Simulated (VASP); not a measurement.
# Re (Im-3m) in VASP: further runs

Re is run at these levels: revPBE; tasks: single point, relaxation of cell and atoms.

All numbers are computed with VASP 6.6.1; they aren't measurements. Logs are shortened: lines on timing, memory, paths and dates and some standing lists are left out, and cuts for length are marked.

## 1. The cell of the first run

It takes space group Im-3m (No. 229, cubic). The conventional cell has a = 3.121 Å, b = 3.121 Å, c = 3.121 Å, α = 90.00°, β = 90.00°, γ = 90.00°. Within 3.6 Å of Re (site symmetry m-3m) lie 14 Re at 2.70 to 3.12 Å.

This isn't the form of Re at room conditions, which is hcp.

## 2. Single point, revPBE

File INCAR:

```
SYSTEM = Re
PREC = Accurate
ENCUT = 600
EDIFF = 1E-6
ISMEAR = -1
SIGMA = 0.1
LREAL = .FALSE.
LASPH = .TRUE.
NELM = 120
ALGO = Normal
ISIF = 2
LWAVE = .FALSE.
LCHARG = .TRUE.
GGA = RE
LELF = .TRUE.
LVHAR = .TRUE.
NBANDS = 10
GGA_COMPAT = .FALSE.
```

File KPOINTS:

```
Automatic mesh
0
G
  14 14 14
  0 0 0
```

File POSCAR:

```
Re
1.0
   -1.5607106762      1.5607106762      1.5607106762
    1.5607106762     -1.5607106762      1.5607106762
    1.5607106762      1.5607106762     -1.5607106762
Re
1
Direct
    0.0000000000      0.0000000000      0.0000000000
```

Potentials or basis: VASP PAW PBE potentials, release 64 (Re).

On the command line:

```console
cat potpaw_PBE.64/Re/POTCAR > POTCAR
mpirun -np 1 vasp_std > vasp.out
```

OUTCAR:

```text
SYSTEM = Re
   PREC = Accurate
   ENCUT = 600
   EDIFF = 1E-6
   ISMEAR = -1
   LREAL = .FALSE.
   LASPH = .TRUE.
   NELM = 120
   ISIF = 2
   GGA = RE

 ion  position               nearest neighbor table
   1  0.000  0.000  0.000-

  LATTYP: Found a body centered cubic cell.
 ALAT       =     3.1214213524

  Lattice vectors:

 A1 = (  -1.5607106762,   1.5607106762,   1.5607106762)
 A2 = (   1.5607106762,  -1.5607106762,   1.5607106762)
 A3 = (   1.5607106762,   1.5607106762,  -1.5607106762)

Analysis of symmetry for initial positions (statically):
=====================================================================
 Subroutine PRICEL returns:
 Original cell was already a primitive cell.

 Routine SETGRP: Setting up the symmetry group for a
 body centered cubic supercell.

 Subroutine GETGRP returns: Found 48 space group operations
 (whereof 48 operations were pure point group operations)
 out of a pool of 48 trial point group operations.

The static configuration has the point symmetry O_h .

Analysis of symmetry for dynamics (positions and initial velocities):
=====================================================================
 Subroutine PRICEL returns:
 Original cell was already a primitive cell.

 Routine SETGRP: Setting up the symmetry group for a
 body centered cubic supercell.

 Subroutine GETGRP returns: Found 48 space group operations
 (whereof 48 operations were pure point group operations)
 out of a pool of 48 trial point group operations.

The dynamic configuration has the point symmetry O_h .

 Subroutine INISYM returns: Found 48 space group operations
 (whereof 48 operations are pure point group operations),
 and found     1 'primitive' translations

----------------------------------------------------------------------------------------

                                     Primitive cell

  volume of cell :      15.2064

  direct lattice vectors                    reciprocal lattice vectors
    -1.560710676  1.560710676  1.560710676     0.000000000  0.320366874  0.320366874
     1.560710676 -1.560710676  1.560710676     0.320366874  0.000000000  0.320366874
     1.560710676  1.560710676 -1.560710676     0.320366874  0.320366874  0.000000000

  length of vectors
     2.703230187  2.703230187  2.703230187     0.453067178  0.453067178  0.453067178

  position of ions in fractional coordinates (direct lattice)
     0.000000000  0.000000000  0.000000000

  ion indices of the primitive-cell ions
   primitive index   ion index
                 1           1

----------------------------------------------------------------------------------------

 KPOINTS: Automatic mesh

Automatic generation of k-mesh.
 Grid dimensions read from file:
 generate k-points for:   14   14   14

 Generating k-lattice:

  Cartesian coordinates                     Fractional coordinates (reciprocal lattice)
     0.000000000  0.022883348  0.022883348     0.071428571  0.000000000  0.000000000
     0.022883348  0.000000000  0.022883348     0.000000000  0.071428571  0.000000000
     0.022883348  0.022883348  0.000000000     0.000000000  0.000000000  0.071428571

  Length of vectors
     0.032361941  0.032361941  0.032361941

  Shift w.r.t. Gamma in fractional coordinates (k-lattice)
     0.000000000  0.000000000  0.000000000

 Subroutine IBZKPT returns following result:
 ===========================================

 Found    104 irreducible k-points:

 Following reciprocal coordinates:
            Coordinates               Weight
  0.000000  0.000000  0.000000      1.000000
  0.071429  0.000000  0.000000     12.000000
  0.142857  0.000000  0.000000     12.000000
  0.214286  0.000000  0.000000     12.000000
  0.285714  0.000000  0.000000     12.000000
  0.357143  0.000000  0.000000     12.000000
[... 16 lines left out ...]
  0.285714  0.285714  0.000000     24.000000
  0.357143  0.285714  0.000000     24.000000
 [... further k-points ...]
   k-points           NKPTS =    104   k-points in BZ     NKDIM =    104   number of bands    NBANDS=     10
   number of dos      NEDOS =    301   number of ions     NIONS =      1
   total plane-waves  NPLWV =  13824
   dimension x,y,z NGX =    24 NGY =   24 NGZ =   24
   dimension x,y,z NGXF=    48 NGYF=   48 NGZF=   48
   ions per type =               1
   NGX,Y,Z   is equivalent  to a cutoff of  14.76, 14.76, 14.76 a.u.
   NGXF,Y,Z  is equivalent  to a cutoff of  29.52, 29.52, 29.52 a.u.
 SYSTEM =  Re
   PREC   = accura    normal or accurate (medium, high low for compatibility)
   ISTART =      0    job   : 0-new  1-cont  2-samecut
   ICHARG =      2    charge: 1-file 2-atom 10-const
   ISPIN  =      1    spin polarized calculation?
   LNONCOLLINEAR =      F non collinear calculations
   LSORBIT =      F    spin-orbit coupling
   LASPH  =      T    aspherical Exc in radial PAW
   ENCUT  =  600.0 eV  44.10 Ry    6.64 a.u.   5.40  5.40  5.40*2*pi/ulx,y,z
   NELM   =    120;   NELMIN=  2; NELMDL= -5     # of ELM steps
   EDIFF  = 0.1E-05   stopping-criterion for ELM
   LREAL  =      F    real-space projection
   EDIFFG = 0.1E-04   stopping-criterion for IOM
   NSW    =      0    number of steps for IOM
   IBRION =     -1    ionic relax: 0-MD 1-quasi-New 2-CG
   NFREE  =      0    steps in history (QN), initial steepest desc. (CG)
   ISIF   =      2    stress and relaxation
   ISYM   =      2    0-nonsym 1-usesym 2-fastsym
   POTIM  = 0.5000    time-step for ionic-motion
   TEBEG  =    0.0;   TEEND  =   0.0 temperature during run
   PSTRESS=    0.0 pullay stress
   NELECT =       7.0000    total number of electrons
   NUPDOWN=      -1.0000    fix difference up-down
   EMIN   =  10.00;   EMAX   =-10.00  energy-range for DOS
   EFERMI =   0.00;   METHOD = LEGACY
   ISMEAR =    -1;   SIGMA  =   0.10  broadening in eV -4-tet -1-fermi 0-gaus
   EFERMI_NEDOS =   21; number of points for ismear=-14 and -15
   IALGO  =     38    algorithm
   IMIX   =      4    mixing-type and parameters
     AMIX     =   0.40;   BMIX     =  1.00
     AMIX_MAG =   1.60;   BMIX_MAG =  1.00
  volume/ion in A,a.u.               =      15.21       102.62
  Fermi-wavevector in a.u.,A,eV,Ry     =   1.264053  2.388713 21.739780  1.597829
  Thomas-Fermi vector in A             =   2.397378
   LORBIT       =      0    0 simple, 1 ext, 2 COOP (PROOUT), +10 PAW based schemes
   GGA     = RE    functional components
   LHFCALC =     F    Hartree Fock is set to
   AEXX    =    0.0000 exact exchange contribution
   IVDW    =     0    specifies the selected vdW correction
   LEPSILON=     F    determine dielectric tensor
   LRPA    =     F    only Hartree local field effects (RPA)
 non-spin polarized calculation
  energy-cutoff  :      600.00
  volume of cell :       15.21
 maximum number of plane-waves:       531
 NGX is ok and might be reduce to    24

 number of electron       7.0000000 magnetization

 Free energy of the ion-electron system (eV)
  ---------------------------------------------------
  ext. energy  EPLUGINS =         0.00000000
  ---------------------------------------------------
  free energy    TOTEN  =       -11.65442224 eV

  energy without entropy =      -11.61915018  energy(sigma->0) =      -11.63678621

 E-fermi :   8.4724     XC(G=0): -13.5306

 val. band max:        8.4453888312   @ k =  -0.4286  -0.4286   0.1429
 cond. band min:       8.4868294981   @ k =   0.2143   0.2143   0.0000
 fundamental gap:      0.0414406669
 Fermi energy:         8.4724118351

 k-point     1 :       0.0000    0.0000    0.0000
  band No.  band energies     occupation
      1      -2.0837      2.00000
      2       5.8300      2.00000
      3       5.8300      2.00000
      4       5.8300      2.00000
      5       9.1871      0.00157
      6       9.1871      0.00157
      7      23.9093      0.00000
      8      23.9093      0.00000
      9      23.9093      0.00000
     10      35.5915      0.00000

 k-point     2 :       0.0714    0.0000    0.0000
  band No.  band energies     occupation
      1      -1.8427      2.00000
      2       5.6966      2.00000
      3       5.8074      2.00000
      4       6.0613      2.00000
      5       8.9921      0.01101
      6       9.1940      0.00147
      7      24.0893      0.00000
      8      24.3142      0.00000
      9      24.3995      0.00000
     10      33.5759      0.00000

 k-point     3 :       0.1429    0.0000    0.0000
  band No.  band energies     occupation
      1      -1.1616      2.00000
      2       5.3421      2.00000
      3       5.6887      2.00000
      4       6.7412      2.00000
      5       8.6428      0.30796
      6       9.2270      0.00106
      7      24.4125      0.00000
      8      25.4049      0.00000
      9      25.4755      0.00000
     10      31.3587      0.00000

 k-point     4 :       0.2143    0.0000    0.0000
  band No.  band energies     occupation
      1      -0.1933      2.00000
      2       4.8724      2.00000
      3       5.4705      2.00000
      4       7.8254      1.99691
      5       8.5294      0.72248
      6       9.3122      0.00045
      7      24.1498      0.00000
      8      25.3424      0.00000
      9      27.2617      0.00000
     10      30.6196      0.00000
[... 222 lines left out ...]
 k-point    22 :       0.3571    0.2143    0.0000
  band No.  band energies     occupation
      1       2.4595      2.00000
      2       4.0087      2.00000
      3       5.7563      2.00000
      4       9.0094      0.00926
      5      10.1879      0.00000
      6      15.3112      0.00000
      7      16.8975      0.00000
      8      21.0686      0.00000
      9      24.4621      0.00000
     10      31.0201      0.00000

 k-point    23 :       0.2857    0.2857    0.0000
  band No.  band energies     occupation
      1       2.8198      2.00000
      2       4.1661      2.00000
      3       5.1658      2.00000
      4       9.1651      0.00196
      5       9.9504      0.00000
      6      15.6822      0.00000
      7      17.0048      0.00000
      8      20.6641      0.00000
      9      25.0397      0.00000
     10      30.1234      0.00000

 k-point    24 :       0.3571    0.2857    0.0000
  band No.  band energies     occupation
      1       2.9045      2.00000
      2       4.3234      2.00000
      3       5.0579      2.00000
      4       9.4002      0.00019
      5       9.9418      0.00000
      6      15.9241      0.00000
      7      17.2803      0.00000
      8      19.5331      0.00000
      9      25.3856      0.00000
     10      30.8508      0.00000

 [... further k-points ...]

------------------------ aborting loop because EDIFF is reached ----------------------------------------

  FORCE on cell =-STRESS in cart. coord.  units (eV):
  Direction    XX          YY          ZZ          XY          YZ          ZX
  --------------------------------------------------------------------------------------
  -------------------------------------------------------------------------------------
  Total       -0.0469784     -0.0469784     -0.0469784      0.0000000     -0.0000000      0.0000000
  in kB       -4.9497357     -4.9497357     -4.9497357      0.0000000     -0.0000000      0.0000000
  external PRESSURE =      -4.9497357 kB  Pullay stress =       0.0000000 kB

 VOLUME and BASIS-vectors are now :
 -----------------------------------------------------------------------------
  energy-cutoff  :      600.00
  volume of cell :       15.21
      direct lattice vectors                 reciprocal lattice vectors
    -1.560710676  1.560710676  1.560710676     0.000000000  0.320366874  0.320366874
     1.560710676 -1.560710676  1.560710676     0.320366874  0.000000000  0.320366874
     1.560710676  1.560710676 -1.560710676     0.320366874  0.320366874  0.000000000

 POSITION                                       TOTAL-FORCE (eV/Angst)
 -----------------------------------------------------------------------------------
      0.00000      0.00000      0.00000         0.000000     -0.000000      0.000000
 -----------------------------------------------------------------------------------
    total drift:                               -0.000000     -0.000000     -0.000000

  FREE ENERGIE OF THE ION-ELECTRON SYSTEM (eV)
  ---------------------------------------------------
  free  energy   TOTEN  =       -11.6544222360 eV

  energy  without entropy=      -11.6191501796  energy(sigma->0) =      -11.63678621
```

Run time: 18 s. Hardware: 1 thread of Intel Xeon 8259CL, shared host; peak memory 0.15 GiB.

Results:

```
Free energy            : -11.6544 eV
Pressure               : -0.5 GPa
Band gap on the k mesh : zero (an odd number of electrons rules out a gap without spin polarisation)
```

Caveat: the PAW data sets were made with another functional, which shifts forces and pressure a little; spin-orbit coupling is left out, which moves the levels of the heavy elements.

## 3. Relaxation of cell and atoms, revPBE

This run uses another cell than the first one, of 14.71 Å³/atom.

File INCAR:

```
ALGO     = Normal         # electronic algorithm
EDIFF    = 1E-7           # SCF threshold, eV
EDIFFG   = -0.01          # ionic threshold
ENCUT    = 600            # plane-wave cutoff, eV
GGA      = RE             # functional
GGA_COMPAT= False        
IBRION   = 2              # ionic algorithm
ISIF     = 3              # what is computed and relaxed
ISMEAR   = -1             # smearing method
LASPH    = True           # aspherical terms in the spheres
LCHARG   = False          # write CHGCAR
LREAL    = False          # projectors in reciprocal space
LWAVE    = False          # write WAVECAR
NELM     = 120            # most SCF steps
NELMIN   = 4            
NSW      = 80             # ionic steps
PREC     = Accurate       # precision mode
SIGMA    = 0.1            # smearing width, eV
```

File KPOINTS:

```
k-points
0
Gamma
  14 14 14
```

File POSCAR:

```
Re
1.0
   -1.5436774558      1.5436774558      1.5436774558
    1.5436774558     -1.5436774558      1.5436774558
    1.5436774558      1.5436774558     -1.5436774558
Re
1
Direct
    0.0000000000      0.0000000000      0.0000000000
```

Potentials or basis: VASP PAW PBE potentials, release 64 (Re).

On the command line:

```console
cat potpaw_PBE.64/Re/POTCAR > POTCAR
mpirun -np 1 vasp_std > vasp.out
```

Run time: 39 s. Hardware: 1 thread of Intel Xeon 8259CL, shared host; peak memory 0.16 GiB.

It converged, with:

```
Free energy                           : -11.6542 eV
Relaxed volume                        : 15.19 Å³/atom
Relaxed cell                          : a = 2.702 Å, b = 2.702 Å, c = 2.702 Å, α = 109.47°, β = 109.47°, γ = 109.47°
Space group after relaxing (to 0.1 Å) : Im-3m (No. 229)
Energy gained by relaxing             : 16.8 meV/atom
Ionic steps                           : 4
Pressure after relaxing               : 0.0 GPa
Band gap on the k mesh                : zero (an odd number of electrons rules out a gap without spin polarisation)
```

The path:
| step | energy change (eV) | largest force (eV/Å) | pressure (GPa) | volume (Å³) |
| --- | --- | --- | --- | --- |
| 1 | 0.0000 | 0.0000 | 11.85 | 14.71 |
| 2 | 0.2059 | 0.0000 | -32.13 | 17.15 |
| 3 | -0.0168 | 0.0000 | -0.57 | 15.21 |
| 4 | -0.0168 | 0.0000 | -0.03 | 15.19 |

Final structure:
```
Re
1.0
    -1.55998    1.55998    1.55998
     1.55998   -1.55998    1.55998
     1.55998    1.55998   -1.55998
Re
1
Cartesian
  0.0000 0.0000 0.0000
```

Levels at points of the mesh, in eV from the Fermi level:
| k point | band 1 | band 2 | band 3 | band 4 | band 5 | band 6 | band 7 |
| --- | --- | --- | --- | --- | --- | --- | --- |
| (0.00, 0.00, 0.00) | -10.57 | -2.65 | -2.65 | -2.65 | 0.72 | 0.72 | 15.44 |
| (0.50, 0.00, 0.00) | -7.30 | -4.82 | -0.11 | 0.59 | 1.45 | 4.25 | 9.60 |
| (0.50, 0.50, 0.50) | -6.88 | -6.88 | 3.36 | 3.36 | 3.36 | 7.75 | 7.75 |

Caveat: the PAW data sets were made with another functional, which shifts forces and pressure a little; spin-orbit coupling is left out, which moves the levels of the heavy elements.

The gap in the log of VASP goes by the Fermi energy; the results here count the filled bands.